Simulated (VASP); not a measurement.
# Hf5S3 (Pm-3m) in VASP: a series of runs, part 2 of 2

VASP 6.6.1.

## 3. Single point, PBE

This run uses another cell than the first one, of 19.86 Å³/atom.

File INCAR:

```
ALGO = Normal ; EDIFF = 1E-6
ENCUT = 500 ; GGA = PE
GGA_COMPAT = F ; ISIF = 2
ISMEAR = 0 ; LASPH = T
LCHARG = F ; LREAL = F
LWAVE = F ; NBANDS = 44
NELM = 120 ; PREC = Accurate
SIGMA = 0.2
```

File KPOINTS:

```
k-points
0
Gamma
  3 3 3
```

File POSCAR:

```
Hf5S3
1.0
    5.4161336664      0.0000000000      0.0000000000
    0.0000000000      5.4161336664      0.0000000000
    0.0000000000      0.0000000000      5.4161336664
Hf S
5 3
Direct
    0.0000000000      0.0000000000      0.0000000000
    0.0000000000      0.5000000000      0.5000000000
    0.5000000000      0.0000000000      0.5000000000
    0.5000000000      0.5000000000      0.0000000000
    0.5000000000      0.5000000000      0.5000000000
    0.5000000000      0.0000000000      0.0000000000
    0.0000000000      0.5000000000      0.0000000000
    0.0000000000      0.0000000000      0.5000000000
```

Potentials or basis: VASP PAW PBE potentials, release 64 (Hf_pv, S).

Started as:

```sh
cat potpaw_PBE.64/Hf_pv/POTCAR potpaw_PBE.64/S/POTCAR > POTCAR
mpirun -np 1 vasp_std > vasp.out
```

OUTCAR:

```text
EDIFF = 1E-6
   ENCUT = 500
   GGA = PE
   ISIF = 2
   ISMEAR = 0
   LASPH = T
   LREAL = F
   NELM = 120
   PREC = Accurate

 ion  position               nearest neighbor table
   1  0.000  0.000  0.000-   6 2.71   7 2.71   8 2.71   8 2.71   7 2.71   6 2.71   2 3.83   3 3.83
                             2 3.83   2 3.83   4 3.83   3 3.83   2 3.83   3 3.83   4 3.83   4 3.83
   2  0.000  0.500  0.500-   5 2.71   7 2.71   8 2.71   7 2.71   8 2.71   5 2.71   1 3.83   4 3.83
                             1 3.83   1 3.83   3 3.83   3 3.83   1 3.83   3 3.83   4 3.83   4 3.83
   3  0.500  0.000  0.500-   5 2.71   6 2.71   8 2.71   6 2.71   5 2.71   8 2.71   1 3.83   4 3.83
                             1 3.83   2 3.83   4 3.83   2 3.83   4 3.83   1 3.83   2 3.83   4 3.83
   4  0.500  0.500  0.000-   5 2.71   6 2.71   7 2.71   5 2.71   6 2.71   7 2.71   2 3.83   3 3.83
                             1 3.83   1 3.83   3 3.83   2 3.83   3 3.83   1 3.83   2 3.83   3 3.83
   5  0.500  0.500  0.500-   2 2.71   3 2.71   4 2.71   4 2.71   3 2.71   2 2.71
   6  0.500  0.000  0.000-   1 2.71   3 2.71   4 2.71   3 2.71   4 2.71   1 2.71
   7  0.000  0.500  0.000-   1 2.71   2 2.71   4 2.71   2 2.71   1 2.71   4 2.71
   8  0.000  0.000  0.500-   1 2.71   2 2.71   3 2.71   1 2.71   2 2.71   3 2.71

  LATTYP: Found a simple cubic cell.
 ALAT       =     5.4161336664

  Lattice vectors:

 A1 = (   5.4161336664,   0.0000000000,   0.0000000000)
 A2 = (   0.0000000000,   5.4161336664,   0.0000000000)
 A3 = (   0.0000000000,   0.0000000000,   5.4161336664)

Analysis of symmetry for initial positions (statically):
=====================================================================
 Subroutine PRICEL returns:
 Original cell was already a primitive cell.

 Routine SETGRP: Setting up the symmetry group for a
 simple cubic supercell.

 Subroutine GETGRP returns: Found 48 space group operations
 (whereof 48 operations were pure point group operations)
 out of a pool of 48 trial point group operations.

The static configuration has the point symmetry O_h .

Analysis of symmetry for dynamics (positions and initial velocities):
=====================================================================
 Subroutine PRICEL returns:
 Original cell was already a primitive cell.

 Routine SETGRP: Setting up the symmetry group for a
 simple cubic supercell.

 Subroutine GETGRP returns: Found 48 space group operations
 (whereof 48 operations were pure point group operations)
 out of a pool of 48 trial point group operations.

The dynamic configuration has the point symmetry O_h .

 Subroutine INISYM returns: Found 48 space group operations
 (whereof 48 operations are pure point group operations),
 and found     1 'primitive' translations

----------------------------------------------------------------------------------------

                                     Primitive cell

  volume of cell :     158.8796

  direct lattice vectors                    reciprocal lattice vectors
     5.416133666  0.000000000  0.000000000     0.184633553  0.000000000  0.000000000
     0.000000000  5.416133666  0.000000000     0.000000000  0.184633553  0.000000000
     0.000000000  0.000000000  5.416133666     0.000000000  0.000000000  0.184633553

  length of vectors
     5.416133666  5.416133666  5.416133666     0.184633553  0.184633553  0.184633553

  position of ions in fractional coordinates (direct lattice)
     0.000000000  0.000000000  0.000000000
[... 52 lines left out ...]
   number of dos      NEDOS =    301   number of ions     NIONS =      8
   total plane-waves  NPLWV =  64000
   dimension x,y,z NGX =    40 NGY =   40 NGZ =   40
   dimension x,y,z NGXF=    80 NGYF=   80 NGZF=   80
   ions per type =               5   3
   NGX,Y,Z   is equivalent  to a cutoff of  12.28, 12.28, 12.28 a.u.
   NGXF,Y,Z  is equivalent  to a cutoff of  24.56, 24.56, 24.56 a.u.
 SYSTEM =  unknown system
   PREC   = accura    normal or accurate (medium, high low for compatibility)
   ISTART =      0    job   : 0-new  1-cont  2-samecut
   ICHARG =      2    charge: 1-file 2-atom 10-const
   ISPIN  =      1    spin polarized calculation?
   LNONCOLLINEAR =      F non collinear calculations
   LSORBIT =      F    spin-orbit coupling
   LASPH  =      T    aspherical Exc in radial PAW
   ENCUT  =  500.0 eV  36.75 Ry    6.06 a.u.   9.87  9.87  9.87*2*pi/ulx,y,z
   NELM   =    120;   NELMIN=  2; NELMDL= -5     # of ELM steps
   EDIFF  = 0.1E-05   stopping-criterion for ELM
   LREAL  =      F    real-space projection
   EDIFFG = 0.1E-04   stopping-criterion for IOM
   NSW    =      0    number of steps for IOM
   IBRION =     -1    ionic relax: 0-MD 1-quasi-New 2-CG
   NFREE  =      0    steps in history (QN), initial steepest desc. (CG)
   ISIF   =      2    stress and relaxation
   ISYM   =      2    0-nonsym 1-usesym 2-fastsym
   POTIM  = 0.5000    time-step for ionic-motion
   TEBEG  =    0.0;   TEEND  =   0.0 temperature during run
   PSTRESS=    0.0 pullay stress
   NELECT =      68.0000    total number of electrons
   NUPDOWN=      -1.0000    fix difference up-down
   EMIN   =  10.00;   EMAX   =-10.00  energy-range for DOS
   EFERMI =   0.00;   METHOD = LEGACY
   ISMEAR =     0;   SIGMA  =   0.20  broadening in eV -4-tet -1-fermi 0-gaus
   EFERMI_NEDOS =   21; number of points for ismear=-14 and -15
   IALGO  =     38    algorithm
   IMIX   =      4    mixing-type and parameters
     AMIX     =   0.40;   BMIX     =  1.00
     AMIX_MAG =   1.60;   BMIX_MAG =  1.00
  volume/ion in A,a.u.               =      19.86       134.02
  Fermi-wavevector in a.u.,A,eV,Ry     =   1.233735  2.331420 20.709444  1.522101
  Thomas-Fermi vector in A             =   2.368453
   LORBIT       =      0    0 simple, 1 ext, 2 COOP (PROOUT), +10 PAW based schemes
   GGA     = PE    functional components
   LHFCALC =     F    Hartree Fock is set to
   AEXX    =    0.0000 exact exchange contribution
   IVDW    =     0    specifies the selected vdW correction
   LEPSILON=     F    determine dielectric tensor
   LRPA    =     F    only Hartree local field effects (RPA)
 non-spin polarized calculation
 Gauss-broadening in eV      SIGMA  =   0.20
  energy-cutoff  :      500.00
  volume of cell :      158.88
 maximum number of plane-waves:      4048
 NGX is ok and might be reduce to    40

 number of electron      68.0000010 magnetization

 Free energy of the ion-electron system (eV)
  ---------------------------------------------------
  ext. energy  EPLUGINS =         0.00000000
  ---------------------------------------------------
  free energy    TOTEN  =       -64.85570349 eV

  energy without entropy =      -64.71823515  energy(sigma->0) =      -64.78696932

 E-fermi :   6.3321     XC(G=0): -11.0956

 val. band max:        6.2411126788   @ k =   0.3333   0.3333   0.0000
 cond. band min:       6.4828723847   @ k =   0.3333   0.3333   0.3333
 fundamental gap:      0.2417597060
 Fermi energy:         6.3321496919

 k-point     1 :       0.0000    0.0000    0.0000
  band No.  band energies     occupation
      1     -26.0714      2.00000
      2     -26.0714      2.00000
      3     -26.0714      2.00000
      4     -24.8860      2.00000
      5     -24.8860      2.00000
      6     -24.8860      2.00000
[... 177 lines left out ...]
     43       9.0096      0.00000
     44       9.3910      0.00000

------------------------ aborting loop because EDIFF is reached ----------------------------------------

  FORCE on cell =-STRESS in cart. coord.  units (eV):
  Direction    XX          YY          ZZ          XY          YZ          ZX
  --------------------------------------------------------------------------------------
  -------------------------------------------------------------------------------------
  Total       -1.1451515     -1.1451515     -1.1451515      0.0000000      0.0000000     -0.0000000
  in kB      -11.5479640    -11.5479640    -11.5479640      0.0000000      0.0000000     -0.0000000
  external PRESSURE =     -11.5479640 kB  Pullay stress =       0.0000000 kB

 VOLUME and BASIS-vectors are now :
 -----------------------------------------------------------------------------
  energy-cutoff  :      500.00
  volume of cell :      158.88
      direct lattice vectors                 reciprocal lattice vectors
     5.416133666  0.000000000  0.000000000     0.184633553  0.000000000  0.000000000
     0.000000000  5.416133666  0.000000000     0.000000000  0.184633553  0.000000000
     0.000000000  0.000000000  5.416133666     0.000000000  0.000000000  0.184633553

 POSITION                                       TOTAL-FORCE (eV/Angst)
 -----------------------------------------------------------------------------------
      0.00000      0.00000      0.00000         0.000000      0.000000      0.000000
      0.00000      2.70807      2.70807         0.000000      0.000000      0.000000
      2.70807      0.00000      2.70807         0.000000      0.000000      0.000000
      2.70807      2.70807      0.00000         0.000000      0.000000      0.000000
      2.70807      2.70807      2.70807         0.000000      0.000000      0.000000
      2.70807      0.00000      0.00000         0.000000      0.000000      0.000000
      0.00000      2.70807      0.00000         0.000000      0.000000      0.000000
      0.00000      0.00000      2.70807         0.000000      0.000000      0.000000
 -----------------------------------------------------------------------------------
    total drift:                                0.000000      0.000000     -0.000000

  FREE ENERGIE OF THE ION-ELECTRON SYSTEM (eV)
  ---------------------------------------------------
  free  energy   TOTEN  =       -64.8557034896 eV

  energy  without entropy=      -64.7182351473  energy(sigma->0) =      -64.78696932
```

Run time: 68 s. Hardware: 1 thread of Intel Xeon 8259CL, shared host; peak memory 0.24 GiB.

What came out:

| Quantity | Value |
| --- | --- |
| Free energy | -64.8557 eV |
| Pressure | -1.2 GPa |
| Band gap on the k mesh | zero (bands 34 and 35 overlap by 1.09 eV) |

Caveat: the k points lie up to 0.39 Å⁻¹ apart, too coarse for converged energies and pressures of a metal; spin-orbit coupling is left out, which moves the levels of the heavy elements.

The gap in the log of VASP goes by the Fermi energy; the results here count the filled bands.